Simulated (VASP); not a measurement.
# BeAu3 (P1) in VASP: a series of runs

BeAu3 is run at these levels: r2SCAN; tasks: single point.

Everything below comes from runs of VASP 6.6.1. Logs are shortened: lines on timing, memory, paths and dates and some standing lists are left out, and cuts for length are marked.

## Step 1: The cell of the first run

The typed cell holds 4 atoms: a = 4.012 Å, b = 4.012 Å, c = 4.012 Å, α = 90.00°, β = 90.00°, γ = 90.00°.

## Step 2: Single point, r2SCAN

File POSCAR:

```
BeAu3
1.0
    4.0117100000      0.0000000000      0.0000000000
    0.0000000000      4.0117100000      0.0000000000
    0.0000000000      0.0000000000      4.0117100000
Be Au
1 3
Direct
    0.0082800000      0.0082200000      0.0159900000
    0.0157754052      0.4922200000      0.4986800000
    0.4864400000      0.0000200000      0.4732900000
    0.4817100000      0.4784800000      0.0190700000
```

File INCAR.step1:

```
SYSTEM = BeAu3
ALGO = Normal
EDIFF = 1E-4
ENCUT = 520
GGA = PE
ISMEAR = 1
LASPH = .True.
LCHARG = .False.
LREAL = .False.
LWAVE = .True.
NBANDS = 26
NELM = 60
PREC = Accurate
SIGMA = 0.1
```

File INCAR.step2:

```
SYSTEM = BeAu3
ALGO = Normal
EDIFF = 1E-7
ENCUT = 520
ISIF = 2
ISMEAR = 1
ISTART = 1
LASPH = .True.
LCHARG = .False.
LMIXTAU = .True.
LREAL = .False.
LWAVE = .False.
METAGGA = R2SCAN
NBANDS = 26
NELM = 60
PREC = Accurate
SIGMA = 0.1
```

File KPOINTS:

```
k-points
0
Gamma
  4 4 4
  0 0 0
```

Potentials or basis: VASP PAW PBE potentials, release 64 (Be, Au).

Started as:

```bash
$ cat potpaw_PBE.64/Be/POTCAR potpaw_PBE.64/Au/POTCAR > POTCAR
$ cp INCAR.step1 INCAR
$ mpirun -np 1 vasp_std > vasp.out
$ cp INCAR.step2 INCAR
$ mpirun -np 1 vasp_std > vasp.out
```

OUTCAR:

```text
SYSTEM = BeAu3
   EDIFF = 1E-7
   ENCUT = 520
   ISIF = 2
   ISMEAR = 1
   ISTART = 1
   LASPH = .True.
   LREAL = .False.
   METAGGA = R2SCAN
   NELM = 60
   PREC = Accurate

 ion  position               nearest neighbor table
   1  0.008  0.008  0.016-   3 2.65   4 2.68   2 2.74   3 2.78   4 2.83   2 2.83   2 2.84   4 2.85
                             3 2.90   2 2.93   4 3.00
   2  0.016  0.492  0.499-   4 2.68   3 2.73   1 2.74   3 2.78   4 2.80   1 2.83   1 2.84   4 2.88
                             3 2.90   1 2.93   3 2.94   4 2.99
   3  0.486  0.000  0.473-   4 2.65   1 2.65   2 2.73   4 2.77   2 2.78   1 2.78   2 2.90   1 2.90
                             4 2.91   2 2.94   4 3.03
   4  0.482  0.478  0.019-   3 2.65   1 2.68   2 2.68   3 2.77   2 2.80   1 2.83   1 2.85   2 2.88
                             3 2.91   2 2.99   1 3.00   3 3.03

  LATTYP: Found a simple cubic cell.
 ALAT       =     4.0117100000

  Lattice vectors:

 A1 = (   4.0117100000,   0.0000000000,   0.0000000000)
 A2 = (   0.0000000000,   4.0117100000,   0.0000000000)
 A3 = (   0.0000000000,   0.0000000000,   4.0117100000)

Analysis of symmetry for initial positions (statically):
=====================================================================
 Subroutine PRICEL returns:
 Original cell was already a primitive cell.

 Routine SETGRP: Setting up the symmetry group for a
 simple cubic supercell.

 Subroutine GETGRP returns: Found  1 space group operations
 (whereof  1 operations were pure point group operations)
 out of a pool of 48 trial point group operations.

The static configuration has the point symmetry C_1 .

Analysis of symmetry for dynamics (positions and initial velocities):
=====================================================================
 Subroutine PRICEL returns:
 Original cell was already a primitive cell.

 Routine SETGRP: Setting up the symmetry group for a
 simple cubic supercell.

 Subroutine GETGRP returns: Found  1 space group operations
 (whereof  1 operations were pure point group operations)
 out of a pool of 48 trial point group operations.

The dynamic configuration has the point symmetry C_1 .

 Subroutine INISYM returns: Found  1 space group operations
 (whereof  1 operations are pure point group operations),
 and found     1 'primitive' translations

----------------------------------------------------------------------------------------

                                     Primitive cell

  volume of cell :      64.5637
[... 94 lines left out ...]
   LREAL  =      F    real-space projection
   EDIFFG = 0.1E-05   stopping-criterion for IOM
   NSW    =      0    number of steps for IOM
   IBRION =     -1    ionic relax: 0-MD 1-quasi-New 2-CG
   NFREE  =      0    steps in history (QN), initial steepest desc. (CG)
   ISIF   =      2    stress and relaxation
   ISYM   =      2    0-nonsym 1-usesym 2-fastsym
   POTIM  = 0.5000    time-step for ionic-motion
   TEBEG  =    0.0;   TEEND  =   0.0 temperature during run
   PSTRESS=    0.0 pullay stress
   NELECT =      35.0000    total number of electrons
   NUPDOWN=      -1.0000    fix difference up-down
   EMIN   =  10.00;   EMAX   =-10.00  energy-range for DOS
   EFERMI =   0.00;   METHOD = LEGACY
   ISMEAR =     1;   SIGMA  =   0.10  broadening in eV -4-tet -1-fermi 0-gaus
   EFERMI_NEDOS =   21; number of points for ismear=-14 and -15
   IALGO  =     38    algorithm
   IMIX   =      4    mixing-type and parameters
     AMIX     =   0.40;   BMIX     =  1.00
     AMIX_MAG =   1.60;   BMIX_MAG =  1.00
  volume/ion in A,a.u.               =      16.14       108.92
  Fermi-wavevector in a.u.,A,eV,Ry     =   1.334857  2.522513 24.243438  1.781842
  Thomas-Fermi vector in A             =   2.463606
   LORBIT       =      0    0 simple, 1 ext, 2 COOP (PROOUT), +10 PAW based schemes
   METAGGA = R2SCAN    functional components
   LHFCALC =     F    Hartree Fock is set to
   AEXX    =    0.0000 exact exchange contribution
   IVDW    =     0    specifies the selected vdW correction
   LEPSILON=     F    determine dielectric tensor
   LRPA    =     F    only Hartree local field effects (RPA)
 non-spin polarized calculation
 Methfessel and Paxton  Order N= 1 SIGMA  =   0.10
  energy-cutoff  :      520.00
  volume of cell :       64.56
 maximum number of plane-waves:      1763
 NGX is ok and might be reduce to    30
   NGX = 15   NGY = 15   NGZ = 15

 number of electron      35.0000003 magnetization

 Free energy of the ion-electron system (eV)
  ---------------------------------------------------
  ext. energy  EPLUGINS =         0.00000000
  ---------------------------------------------------
  free energy    TOTEN  =      -155.55583943 eV

  energy without entropy =     -155.55612108  energy(sigma->0) =     -155.55593331

 E-fermi :   8.3494     XC(G=0): -12.8595

 val. band max:        8.3221720315   @ k =   0.0000   0.0000   0.0000
 cond. band min:       8.3711295228   @ k =   0.0000   0.0000   0.0000
 fundamental gap:      0.0489574913
 Fermi energy:         8.3493733587

 k-point     1 :       0.0000    0.0000    0.0000
  band No.  band energies     occupation
      1      -1.9771      2.00000
      2       0.4659      2.00000
      3       1.3552      2.00000
      4       1.4144      2.00000
      5       1.4631      2.00000
      6       1.6989      2.00000
[... 685 lines left out ...]
     25      17.7524      0.00000
     26      19.2407      0.00000

 [... further k-points ...]

------------------------ aborting loop because EDIFF is reached ----------------------------------------

  FORCE on cell =-STRESS in cart. coord.  units (eV):
  Direction    XX          YY          ZZ          XY          YZ          ZX
  --------------------------------------------------------------------------------------
  -------------------------------------------------------------------------------------
  Total       -0.8526264     -0.0316564     -0.3057499     -0.1688435     -0.5708597     -0.4734804
  in kB      -21.1583005     -0.7855678     -7.5873173     -4.1899256    -14.1661343    -11.7496245
  external PRESSURE =      -9.8437285 kB  Pullay stress =       0.0000000 kB

 VOLUME and BASIS-vectors are now :
 -----------------------------------------------------------------------------
  energy-cutoff  :      520.00
  volume of cell :       64.56
      direct lattice vectors                 reciprocal lattice vectors
     4.011710000  0.000000000  0.000000000     0.249270261  0.000000000  0.000000000
     0.000000000  4.011710000  0.000000000     0.000000000  0.249270261  0.000000000
     0.000000000  0.000000000  4.011710000     0.000000000  0.000000000  0.249270261

 POSITION                                       TOTAL-FORCE (eV/Angst)
 -----------------------------------------------------------------------------------
      0.03322      0.03298      0.06415        -0.013002      0.015798      0.009562
      0.06329      1.97464      2.00056        -1.497328      0.325126      0.766559
      1.95146      0.00008      1.89870         0.728045     -0.825291      0.891746
      1.93248      1.91952      0.07650         0.782285      0.484368     -1.667867
 -----------------------------------------------------------------------------------
    total drift:                                0.000008     -0.000027      0.000006

  FREE ENERGIE OF THE ION-ELECTRON SYSTEM (eV)
  ---------------------------------------------------
  free  energy   TOTEN  =      -155.5558394295 eV

  energy  without entropy=     -155.5561210764  energy(sigma->0) =     -155.55593331
```

OUTCAR.step1:

```text
SYSTEM = BeAu3
   EDIFF = 1E-4
   ENCUT = 520
   GGA = PE
   ISMEAR = 1
[... 929 lines left out ...]
      0.03322      0.03298      0.06415        -0.020633      0.006674     -0.001649
      0.06329      1.97464      2.00056        -1.541457      0.327163      0.772671
      1.95146      0.00008      1.89870         0.749940     -0.842835      0.940704
      1.93248      1.91952      0.07650         0.812150      0.508998     -1.711726
 -----------------------------------------------------------------------------------
    total drift:                                0.000438      0.000307     -0.000323

  FREE ENERGIE OF THE ION-ELECTRON SYSTEM (eV)
  ---------------------------------------------------
  free  energy   TOTEN  =       -12.9530642414 eV

  energy  without entropy=      -12.9533274230  energy(sigma->0) =      -12.95315197
```

OSZICAR.step1:

```text
N       E                     dE             d eps       ncg     rms          rms(c)
DAV:   1     0.202312015945E+03    0.20231E+03   -0.17176E+04  1872   0.126E+03
DAV:   2    -0.914889926186E+01   -0.21146E+03   -0.19940E+03  2076   0.282E+02
DAV:   3    -0.142752181665E+02   -0.51263E+01   -0.50507E+01  2202   0.447E+01
DAV:   4    -0.143115532470E+02   -0.36335E-01   -0.36311E-01  2038   0.410E+00
DAV:   5    -0.143119960079E+02   -0.44276E-03   -0.44275E-03  2090   0.494E-01    0.160E+01
DAV:   6    -0.130137610450E+02    0.12982E+01   -0.32257E+00  1948   0.143E+01    0.105E+01
DAV:   7    -0.129684511283E+02    0.45310E-01   -0.92217E-02  1974   0.185E+00    0.552E+00
DAV:   8    -0.129533296875E+02    0.15121E-01   -0.13781E-02  2132   0.773E-01    0.165E-01
DAV:   9    -0.129530820901E+02    0.24760E-03   -0.10454E-03  1952   0.240E-01    0.692E-02
DAV:  10    -0.129530642414E+02    0.17849E-04   -0.13059E-04  1446   0.938E-02
   1 F= -.12953064E+02 E0= -.12953152E+02  d E =0.263182E-03
```

It took 1.7 min on 1 thread of Intel Xeon 6975P-C (Granite Rapids), shared host; peak memory 0.19 GiB.

What came out:

- Free energy: -155.5558 eV
- Pressure: -1.0 GPa
- Largest force: 1.905 eV/Å
- Band gap on the k mesh: zero (an odd number of electrons rules out a gap without spin polarisation)

Forces on the atoms (eV/Å):
```
Be  -0.013  0.016  0.010
Au  -1.497  0.325  0.767
Au   0.728 -0.825  0.892
Au   0.782  0.484 -1.668
```

Caveat: the k points lie up to 0.39 Å⁻¹ apart, too coarse for converged energies and pressures of a metal; the PAW data sets were made with another functional, which shifts forces and pressure a little; spin-orbit coupling is left out, which moves the levels of the heavy elements.

## Step 3: Single point, r2SCAN

Edit POSCAR of step 2 so:

```diff
@@ -9,3 +9,3 @@
     0.0082800000      0.0082200000      0.0159900000
-    0.0157754052      0.4922200000      0.4986800000
+    0.0058045948      0.4922200000      0.4986800000
     0.4864400000      0.0000200000      0.4732900000
```

File INCAR.step1:

```
  ALGO = Normal
  EDIFF = 1E-4
  ENCUT = 520
  GGA = PE
  ISMEAR = 1
  LASPH = T
  LCHARG = F
  LREAL = F
  LWAVE = T
  NBANDS = 26
  NELM = 80
  PREC = Accurate
  SIGMA = 0.1
```

File INCAR.step2:

```
  ALGO = Normal
  EDIFF = 1E-7
  ENCUT = 520
  ISIF = 2
  ISMEAR = 1
  ISTART = 1
  LASPH = T
  LCHARG = F
  LMIXTAU = T
  LREAL = F
  LWAVE = F
  METAGGA = R2SCAN
  NBANDS = 26
  NELM = 80
  PREC = Accurate
  SIGMA = 0.1
```

File KPOINTS:

```
k-points
0
Gamma
  4 4 4
```

Potentials or basis: VASP PAW PBE potentials, release 64 (Be, Au).

Started as:

```bash
$ cat potpaw_PBE.64/Be/POTCAR potpaw_PBE.64/Au/POTCAR > POTCAR
$ cp INCAR.step1 INCAR
$ mpirun -np 1 vasp_std > vasp.out
$ cp INCAR.step2 INCAR
$ mpirun -np 1 vasp_std > vasp.out
```

It took 91 s on 1 thread of Intel Xeon 6975P-C (Granite Rapids), shared host; peak memory 0.19 GiB.

Results (log left out):

| Property | Result |
| --- | --- |
| Free energy | -155.6064 eV |
| Pressure | -1.5 GPa |
| Largest force | 1.792 eV/Å |
| Band gap on the k mesh | zero (an odd number of electrons rules out a gap without spin polarisation) |

Forces on the atoms (eV/Å):
```
Be   0.000  0.017  0.010
Au  -1.032  0.311  0.729
Au   0.496 -0.817  0.899
Au   0.536  0.489 -1.638
```

Stress tensor (GPa, compression positive):
```
-2.54 -0.26 -0.77
-0.26 -0.67 -1.43
-0.77 -1.43 -1.43
```

Levels at points of the mesh, in eV from the Fermi level:
| k point | band 13 | band 14 | band 15 | band 16 | band 17 | band 18 | band 19 | band 20 | band 21 | band 22 |
| --- | --- | --- | --- | --- | --- | --- | --- | --- | --- | --- |
| (0.00, 0.00, 0.00) | -2.37 | -1.98 | -1.95 | -1.90 | -0.02 | 0.01 | 0.06 | 5.19 | 5.35 | 5.38 |
| (0.50, 0.00, 0.00) | -3.87 | -3.81 | -3.68 | -3.01 | -1.93 | 3.69 | 4.01 | 4.35 | 5.43 | 5.52 |
| (0.00, 0.50, 0.00) | -3.82 | -3.63 | -3.58 | -3.01 | -1.92 | 3.85 | 4.10 | 4.19 | 5.23 | 5.43 |
| (0.00, 0.00, 0.50) | -3.90 | -3.73 | -3.56 | -3.02 | -1.93 | 3.83 | 4.00 | 4.15 | 5.38 | 5.51 |
| (0.50, 0.50, 0.00) | -4.15 | -3.54 | -3.49 | -3.25 | -1.66 | -0.59 | -0.56 | 5.75 | 7.13 | 7.26 |
| (0.00, 0.50, 0.50) | -4.19 | -3.54 | -3.47 | -3.39 | -1.66 | -0.57 | -0.52 | 5.82 | 7.26 | 7.28 |
| (0.50, 0.00, 0.50) | -4.21 | -3.53 | -3.46 | -3.29 | -1.69 | -0.55 | -0.52 | 5.88 | 7.25 | 7.30 |
| (0.50, 0.50, 0.50) | -2.45 | -2.42 | -2.24 | -2.03 | -1.96 | -1.83 | -0.98 | 2.32 | 2.37 | 2.42 |

Caveat: the k points lie up to 0.39 Å⁻¹ apart, too coarse for converged energies and pressures of a metal; the PAW data sets were made with another functional, which shifts forces and pressure a little; spin-orbit coupling is left out, which moves the levels of the heavy elements.

## Step 4: Single point, r2SCAN

This run uses another cell than the first one, of 16.22 Å³/atom.

File POSCAR:

```
BeAu3
1.0
    4.0183850705      0.0000000000      0.0000000000
    0.0000000000      4.0183850705      0.0000000000
    0.0000000000      0.0000000000      4.0183850705
Be Au
1 3
Direct
    0.0082800000      0.0082200000      0.0159900000
    0.0107900000      0.4922200000      0.4986800000
    0.4864400000      0.0000200000      0.4732900000
    0.4817100000      0.4784800000      0.0190700000
```

File INCAR.step1:

```
SYSTEM = BeAu3
ALGO = Normal ; EDIFF = 1E-4
ENCUT = 520 ; GGA = PE
ISMEAR = 1 ; LASPH = .TRUE.
LCHARG = .FALSE. ; LREAL = .FALSE.
LWAVE = .TRUE. ; NBANDS = 26
NELM = 100 ; PREC = Accurate
SIGMA = 0.1
```

File INCAR.step2:

```
SYSTEM = BeAu3
ALGO = Normal ; EDIFF = 1E-6
ENCUT = 520 ; ISIF = 2
ISMEAR = 1 ; ISTART = 1
LASPH = .TRUE. ; LCHARG = .FALSE.
LMIXTAU = .TRUE. ; LREAL = .FALSE.
LWAVE = .FALSE. ; METAGGA = R2SCAN
NBANDS = 26 ; NELM = 100
PREC = Accurate ; SIGMA = 0.1
```

File KPOINTS:

```
k-points
0
G
  4 4 4
  0 0 0
```

Started as:

```bash
$ cat potpaw_PBE.64/Be/POTCAR potpaw_PBE.64/Au/POTCAR > POTCAR
$ cp INCAR.step1 INCAR
$ mpirun -np 1 vasp_std > vasp.out
$ cp INCAR.step2 INCAR
$ mpirun -np 1 vasp_std > vasp.out
```

Run time: 84 s. Hardware: 1 thread of Intel Xeon 6975P-C (Granite Rapids), shared host; peak memory 0.2 GiB.

Results (log left out):

- Free energy: -155.5802 eV
- Pressure: -2.0 GPa
- Largest force: 1.798 eV/Å
- Band gap on the k mesh: zero (an odd number of electrons rules out a gap without spin polarisation)

Forces in eV/Å, atoms in the order of the input:
```
Be  -0.002  0.020  0.015
Au  -1.234  0.311  0.731
Au   0.596 -0.802  0.867
Au   0.640  0.470 -1.613
```

Stress tensor (GPa, compression positive):
```
-3.05 -0.33 -0.96
-0.33 -1.14 -1.38
-0.96 -1.38 -1.84
```

Levels at points of the mesh, in eV from the Fermi level:
```
           k point  band 13  band 14  band 15  band 16  band 17  band 18  band 19  band 20  band 21  band 22
(0.00, 0.00, 0.00)    -2.39    -2.01    -1.98    -1.92    -0.02     0.02     0.06     5.14     5.29     5.33
(0.50, 0.00, 0.00)    -3.87    -3.80    -3.67    -3.03    -1.95     3.66     3.97     4.30     5.42     5.51
(0.00, 0.50, 0.00)    -3.83    -3.62    -3.57    -3.03    -1.94     3.83     4.07     4.14     5.20     5.41
(0.00, 0.00, 0.50)    -3.90    -3.72    -3.55    -3.03    -1.95     3.82     3.97     4.10     5.34     5.48
(0.50, 0.50, 0.00)    -4.15    -3.55    -3.48    -3.25    -1.68    -0.61    -0.58     5.72     7.08     7.21
(0.00, 0.50, 0.50)    -4.17    -3.51    -3.47    -3.38    -1.67    -0.60    -0.55     5.78     7.19     7.22
(0.50, 0.00, 0.50)    -4.21    -3.53    -3.45    -3.28    -1.71    -0.57    -0.54     5.84     7.21     7.25
(0.50, 0.50, 0.50)    -2.47    -2.45    -2.25    -2.02    -1.94    -1.83    -0.99     2.28     2.33     2.37
```

Caveat: the k points lie up to 0.39 Å⁻¹ apart, too coarse for converged energies and pressures of a metal; the PAW data sets were made with another functional, which shifts forces and pressure a little; spin-orbit coupling is left out, which moves the levels of the heavy elements.

## Step 5: Summary

| cell | gap on the mesh (eV) | pressure (GPa) | largest force (eV/Å) |
| --- | --- | --- | --- |
| a = 4.012 Å, 4 atoms, atomic positions A | none | -1.0 | 1.90 |
| a = 4.012 Å, 4 atoms, atomic positions B | none | -1.5 | 1.79 |
| a = 4.018 Å, 4 atoms, atomic positions C | none | -2.0 | 1.80 |

Alike in all rows: task single point; level r2SCAN; potentials or basis VASP PAW PBE potentials, release 64 (Be, Au); no spin polarisation; k mesh 4 × 4 × 4; cutoff (eV) 520; smearing methfessel-paxton 0.1 eV.

Caveats: all runs use coarse meshes; the PAW data sets were made with another functional, which shifts forces and pressure a little; spin-orbit coupling is left out, which moves the levels of the heavy elements.

Absolute energies hang on the potentials; compare differences alone.

The gap in the log of VASP goes by the Fermi energy; the results here count the filled bands.